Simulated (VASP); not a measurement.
# NbC2 in VASP: notebook

The runs below take NbC2 through single point, with PBE.

Everything below comes from runs of VASP 6.6.1. Logs are shortened: lines on timing, memory, paths and dates and some standing lists are left out, and cuts for length are marked.

## (1) The cell of the first run

The typed cell holds 3 atoms: a = 3.188 Å, b = 3.188 Å, c = 3.141 Å, α = 90.00°, β = 90.00°, γ = 90.00°.

The cell was generated, and may not be a known phase.

## (2) Single point, PBE

Contents of INCAR:

```
ALGO = Normal ; EDIFF = 1E-6
ENCUT = 600 ; GGA = PE
GGA_COMPAT = F ; ISIF = 2
ISMEAR = 0 ; LASPH = T
LCHARG = F ; LREAL = F
LWAVE = F ; NBANDS = 18
NELM = 120 ; PREC = Accurate
SIGMA = 0.2
```

Contents of KPOINTS:

```
k-points
0
Gamma
  5 5 5
```

Contents of POSCAR:

```
NbC2
1.0
    3.1879611695      0.0000000000      0.0000000000
    0.0000000000      3.1879611695      0.0000000000
    0.0000000000      0.0000000000      3.1406709309
Nb C
1 2
Direct
    0.5000000000      0.5000000000      0.5352213065
    0.5000000000      0.0000000000      0.0352537017
    0.0000000000      0.5000000000      0.0352537017
```

Potentials or basis: VASP PAW PBE potentials, release 64 (Nb_sv, C).

The run is started by

```sh
cat potpaw_PBE.64/Nb_sv/POTCAR potpaw_PBE.64/C/POTCAR > POTCAR
mpirun -np 1 vasp_std > vasp.out
```

OUTCAR:

```text
EDIFF = 1E-6
   ENCUT = 600
   GGA = PE
   ISIF = 2
   ISMEAR = 0
   LASPH = T
   LREAL = F
   NELM = 120
   PREC = Accurate

 ion  position               nearest neighbor table
   1  0.500  0.500  0.535-   2 2.24   3 2.24   2 2.24   3 2.24   2 2.24   2 2.24   3 2.24   3 2.24

   2  0.500  0.000  0.035-   1 2.24   1 2.24   1 2.24   1 2.24
   3  0.000  0.500  0.035-   1 2.24   1 2.24   1 2.24   1 2.24

  LATTYP: Found a simple tetragonal cell.
 ALAT       =     3.1879611695
 C/A-ratio  =     0.9851659929

  Lattice vectors:

 A1 = (   3.1879611695,   0.0000000000,   0.0000000000)
 A2 = (   0.0000000000,   3.1879611695,   0.0000000000)
 A3 = (   0.0000000000,   0.0000000000,   3.1406709309)

Analysis of symmetry for initial positions (statically):
=====================================================================
 Subroutine PRICEL returns:
 Original cell was already a primitive cell.

 Routine SETGRP: Setting up the symmetry group for a
 simple tetragonal supercell.

 Subroutine GETGRP returns: Found  8 space group operations
 (whereof  8 operations were pure point group operations)
 out of a pool of 16 trial point group operations.

The static configuration has the point symmetry C_4v.

Analysis of symmetry for dynamics (positions and initial velocities):
=====================================================================
 Subroutine PRICEL returns:
 Original cell was already a primitive cell.

 Routine SETGRP: Setting up the symmetry group for a
 simple tetragonal supercell.

 Subroutine GETGRP returns: Found  8 space group operations
 (whereof  8 operations were pure point group operations)
 out of a pool of 16 trial point group operations.

The dynamic configuration has the point symmetry C_4v.

 Subroutine INISYM returns: Found  8 space group operations
 (whereof  8 operations are pure point group operations),
 and found     1 'primitive' translations

----------------------------------------------------------------------------------------

                                     Primitive cell

  volume of cell :      31.9189

  direct lattice vectors                    reciprocal lattice vectors
     3.187961169  0.000000000  0.000000000     0.313680107  0.000000000  0.000000000
     0.000000000  3.187961169  0.000000000     0.000000000  0.313680107  0.000000000
     0.000000000  0.000000000  3.140670931     0.000000000  0.000000000  0.318403304

  length of vectors
     3.187961169  3.187961169  3.140670931     0.313680107  0.313680107  0.318403304

  position of ions in fractional coordinates (direct lattice)
     0.500000000  0.500000000  0.535221306
     0.500000000  0.000000000  0.035253702
     0.000000000  0.500000000  0.035253702

  ion indices of the primitive-cell ions
   primitive index   ion index
                 1           1
                 2           2
                 3           3

----------------------------------------------------------------------------------------

 KPOINTS: k-points

Automatic generation of k-mesh.
 Grid dimensions read from file:
 generate k-points for:    5    5    5

 Generating k-lattice:

  Cartesian coordinates                     Fractional coordinates (reciprocal lattice)
     0.062736021  0.000000000  0.000000000     0.200000000  0.000000000  0.000000000
     0.000000000  0.062736021  0.000000000     0.000000000  0.200000000  0.000000000
     0.000000000  0.000000000  0.063680661     0.000000000  0.000000000  0.200000000

  Length of vectors
     0.062736021  0.062736021  0.063680661

  Shift w.r.t. Gamma in fractional coordinates (k-lattice)
     0.000000000  0.000000000  0.000000000

 Subroutine IBZKPT returns following result:
 ===========================================

 Found     18 irreducible k-points:

 Following reciprocal coordinates:
            Coordinates               Weight
  0.000000  0.000000  0.000000      1.000000
  0.200000  0.000000  0.000000      4.000000
  0.400000  0.000000  0.000000      4.000000
  0.200000  0.200000  0.000000      4.000000
  0.400000  0.200000  0.000000      8.000000
  0.400000  0.400000  0.000000      4.000000
[... 10 lines left out ...]
  0.400000  0.200000  0.400000     16.000000
  0.400000  0.400000  0.400000      8.000000
   k-points           NKPTS =     18   k-points in BZ     NKDIM =     18   number of bands    NBANDS=     18
   number of dos      NEDOS =    301   number of ions     NIONS =      3
   total plane-waves  NPLWV =  21952
   dimension x,y,z NGX =    28 NGY =   28 NGZ =   28
   dimension x,y,z NGXF=    56 NGYF=   56 NGZF=   56
   ions per type =               1   2
   NGX,Y,Z   is equivalent  to a cutoff of  14.60, 14.60, 14.82 a.u.
   NGXF,Y,Z  is equivalent  to a cutoff of  29.20, 29.20, 29.64 a.u.
 SYSTEM =  unknown system
   PREC   = accura    normal or accurate (medium, high low for compatibility)
   ISTART =      0    job   : 0-new  1-cont  2-samecut
   ICHARG =      2    charge: 1-file 2-atom 10-const
   ISPIN  =      1    spin polarized calculation?
   LNONCOLLINEAR =      F non collinear calculations
   LSORBIT =      F    spin-orbit coupling
   LASPH  =      T    aspherical Exc in radial PAW
   ENCUT  =  600.0 eV  44.10 Ry    6.64 a.u.   6.37  6.37  6.27*2*pi/ulx,y,z
   NELM   =    120;   NELMIN=  2; NELMDL= -5     # of ELM steps
   EDIFF  = 0.1E-05   stopping-criterion for ELM
   LREAL  =      F    real-space projection
   EDIFFG = 0.1E-04   stopping-criterion for IOM
   NSW    =      0    number of steps for IOM
   IBRION =     -1    ionic relax: 0-MD 1-quasi-New 2-CG
   NFREE  =      0    steps in history (QN), initial steepest desc. (CG)
   ISIF   =      2    stress and relaxation
   ISYM   =      2    0-nonsym 1-usesym 2-fastsym
   POTIM  = 0.5000    time-step for ionic-motion
   TEBEG  =    0.0;   TEEND  =   0.0 temperature during run
   PSTRESS=    0.0 pullay stress
   NELECT =      21.0000    total number of electrons
   NUPDOWN=      -1.0000    fix difference up-down
   EMIN   =  10.00;   EMAX   =-10.00  energy-range for DOS
   EFERMI =   0.00;   METHOD = LEGACY
   ISMEAR =     0;   SIGMA  =   0.20  broadening in eV -4-tet -1-fermi 0-gaus
   EFERMI_NEDOS =   21; number of points for ismear=-14 and -15
   IALGO  =     38    algorithm
   IMIX   =      4    mixing-type and parameters
     AMIX     =   0.40;   BMIX     =  1.00
     AMIX_MAG =   1.60;   BMIX_MAG =  1.00
  volume/ion in A,a.u.               =      10.64        71.80
  Fermi-wavevector in a.u.,A,eV,Ry     =   1.423853  2.690692 27.583865  2.027357
  Thomas-Fermi vector in A             =   2.544406
   LORBIT       =      0    0 simple, 1 ext, 2 COOP (PROOUT), +10 PAW based schemes
   GGA     = PE    functional components
   LHFCALC =     F    Hartree Fock is set to
   AEXX    =    0.0000 exact exchange contribution
   IVDW    =     0    specifies the selected vdW correction
   LEPSILON=     F    determine dielectric tensor
   LRPA    =     F    only Hartree local field effects (RPA)
 non-spin polarized calculation
 Gauss-broadening in eV      SIGMA  =   0.20
  energy-cutoff  :      600.00
  volume of cell :       31.92
 maximum number of plane-waves:      1080
 NGX is ok and might be reduce to    28

 number of electron      20.9999999 magnetization

 Free energy of the ion-electron system (eV)
  ---------------------------------------------------
  ext. energy  EPLUGINS =         0.00000000
  ---------------------------------------------------
  free energy    TOTEN  =       -25.66715952 eV

  energy without entropy =      -25.63852078  energy(sigma->0) =      -25.65284015

 E-fermi :   9.9926     XC(G=0): -12.4172

 val. band max:        9.8023968669   @ k =   0.2000   0.0000   0.0000
 cond. band min:      10.0649651361   @ k =   0.4000   0.2000   0.4000
 fundamental gap:      0.2625682692
 Fermi energy:         9.9925816907

 k-point     1 :       0.0000    0.0000    0.0000
  band No.  band energies     occupation
      1     -45.6433      2.00000
      2     -21.6449      2.00000
      3     -21.5374      2.00000
      4     -21.5374      2.00000
      5      -4.7067      2.00000
      6       1.8997      2.00000
[... 10 lines left out ...]
     17      13.9680      0.00000
     18      18.7668      0.00000

 k-point     2 :       0.2000    0.0000    0.0000
  band No.  band energies     occupation
      1     -45.6324      2.00000
      2     -21.6843      2.00000
      3     -21.6259      2.00000
      4     -21.5259      2.00000
      5      -4.1707      2.00000
      6       1.3399      2.00000
[... 10 lines left out ...]
     17      14.5929      0.00000
     18      19.4124      0.00000

 k-point     3 :       0.4000    0.0000    0.0000
  band No.  band energies     occupation
      1     -45.6147      2.00000
      2     -21.9141      2.00000
      3     -21.5948      2.00000
      4     -21.5072      2.00000
      5      -2.8144      2.00000
      6      -0.3519      2.00000
[... 10 lines left out ...]
     17      17.7264      0.00000
     18      18.0667      0.00000

 k-point     4 :       0.2000    0.2000    0.0000
  band No.  band energies     occupation
      1     -45.6216      2.00000
      2     -21.6753      2.00000
      3     -21.6663      2.00000
      4     -21.6070      2.00000
      5      -3.6349      2.00000
      6       1.2728      2.00000
[... 249 lines left out ...]
      4     -21.5972      2.00000
      5      -2.3652      2.00000
      6       0.9262      2.00000
[... 10 lines left out ...]
     17      18.5780      0.00000
     18      20.0410      0.00000

 k-point    17 :       0.4000    0.2000    0.4000
  band No.  band energies     occupation
      1     -45.5655      2.00000
      2     -22.0686      2.00000
      3     -21.8158      2.00000
      4     -21.5815      2.00000
      5      -1.9056      2.00000
      6      -0.2502      2.00000
[... 10 lines left out ...]
     17      17.7419      0.00000
     18      19.5199      0.00000

 k-point    18 :       0.4000    0.4000    0.4000
  band No.  band energies     occupation
      1     -45.5483      2.00000
      2     -22.0273      2.00000
      3     -21.7945      2.00000
      4     -21.7923      2.00000
      5      -1.2862      2.00000
      6      -0.7464      2.00000
[... 10 lines left out ...]
     17      16.9385      0.00000
     18      21.3467      0.00000

------------------------ aborting loop because EDIFF is reached ----------------------------------------

  FORCE on cell =-STRESS in cart. coord.  units (eV):
  Direction    XX          YY          ZZ          XY          YZ          ZX
  --------------------------------------------------------------------------------------
  -------------------------------------------------------------------------------------
  Total       -0.1589595     -0.1589595     -0.1149029      0.0000000      0.0000000      0.0000000
  in kB       -7.9790009     -7.9790009     -5.7675740      0.0000000      0.0000000      0.0000000
  external PRESSURE =      -7.2418586 kB  Pullay stress =       0.0000000 kB

 VOLUME and BASIS-vectors are now :
 -----------------------------------------------------------------------------
  energy-cutoff  :      600.00
  volume of cell :       31.92
      direct lattice vectors                 reciprocal lattice vectors
     3.187961169  0.000000000  0.000000000     0.313680107  0.000000000  0.000000000
     0.000000000  3.187961169  0.000000000     0.000000000  0.313680107  0.000000000
     0.000000000  0.000000000  3.140670931     0.000000000  0.000000000  0.318403304

 POSITION                                       TOTAL-FORCE (eV/Angst)
 -----------------------------------------------------------------------------------
      1.59398      1.59398      1.68095         0.000000     -0.000000      0.001664
      1.59398      0.00000      0.11072         0.000000     -0.000000     -0.000832
      0.00000      1.59398      0.11072        -0.000000      0.000000     -0.000832
 -----------------------------------------------------------------------------------
    total drift:                                0.000000      0.000000     -0.000005

  FREE ENERGIE OF THE ION-ELECTRON SYSTEM (eV)
  ---------------------------------------------------
  free  energy   TOTEN  =       -25.6671595237 eV

  energy  without entropy=      -25.6385207757  energy(sigma->0) =      -25.65284015
```

Wall time 10 s (1 thread of Intel Xeon (Emerald Rapids), shared host); peak memory 0.16 GiB.

Results:

| Property | Result |
| --- | --- |
| Free energy | -25.6672 eV |
| Pressure | -0.7 GPa |
| Band gap on the k mesh | zero (an odd number of electrons rules out a gap without spin polarisation) |

Caveat: the k points lie up to 0.40 Å⁻¹ apart, too coarse for converged energies and pressures of a metal; an odd number of electrons without spin polarisation forces a metal; a magnetic or distorted state may lie lower.

## (3) Single point, PBE

This run uses another cell than the first one, of 15.41 Å³/atom.

Contents of INCAR:

```
SYSTEM = NbC2
  PREC = Accurate
  ENCUT = 600
  EDIFF = 1E-6
  ISMEAR = 0
  SIGMA = 0.2
  LREAL = .False.
  LASPH = .True.
  NELM = 120
  ALGO = Normal
  ISIF = 2
  LWAVE = .False.
  LCHARG = .False.
  GGA = PE
  NBANDS = 18
  GGA_COMPAT = .False.
```

Contents of KPOINTS:

```
regular mesh
0
Gamma
  8 8 3
  0 0 0
```

Contents of POSCAR:

```
NbC2
1.0
    2.8934514411      0.0000000000      0.0000000000
    0.0000000000      2.8934514411      0.0000000000
    0.0000000000      0.0000000000      5.5221121599
Nb C
1 2
Direct
    0.5000000000      0.5000000000      0.0000000000
    0.5000000000      0.5000000000      0.6173597871
    0.5000000000      0.5000000000      0.3826402129
```

Potentials or basis: VASP PAW PBE potentials, release 64 (Nb_sv, C).

The run is started by

```sh
cat potpaw_PBE.64/Nb_sv/POTCAR potpaw_PBE.64/C/POTCAR > POTCAR
mpirun -np 1 vasp_std > vasp.out
```

It took 18 s on 1 thread of Intel Xeon 8481C, shared host; peak memory 0.18 GiB.

The run converged. Its results:

- Free energy: -23.7029 eV
- Pressure: -0.1 GPa
- Largest force: 0.093 eV/Å
- Band gap on the k mesh: zero (an odd number of electrons rules out a gap without spin polarisation)

Forces on the atoms (eV/Å):
```
Nb   0.000  0.000  0.000
C    0.000  0.000  0.093
C    0.000  0.000 -0.093
```

Stress tensor (GPa, compression positive):
```
-0.19  0.00  0.00
 0.00 -0.19  0.00
 0.00  0.00 -0.03
```

Levels at points of the mesh, in eV from the Fermi level:
```tsv
k point	band 6	band 7	band 8	band 9	band 10	band 11	band 12	band 13	band 14	band 15
(0.00, 0.00, 0.00)	-5.39	-4.91	-3.03	-1.85	0.18	0.18	2.09	2.09	4.10	8.37
(0.50, 0.00, 0.00)	-4.07	-4.05	-3.91	-1.99	-1.43	0.63	1.81	2.52	3.27	5.85
(0.50, 0.50, 0.00)	-3.52	-2.93	-2.81	-2.81	-2.45	-0.94	-0.94	5.69	6.43	6.43
```

Caveat: the k points lie up to 0.38 Å⁻¹ apart, too coarse for converged energies and pressures of a metal; an odd number of electrons without spin polarisation forces a metal; a magnetic or distorted state may lie lower.

The gap in the log of VASP goes by the Fermi energy; the results here count the filled bands.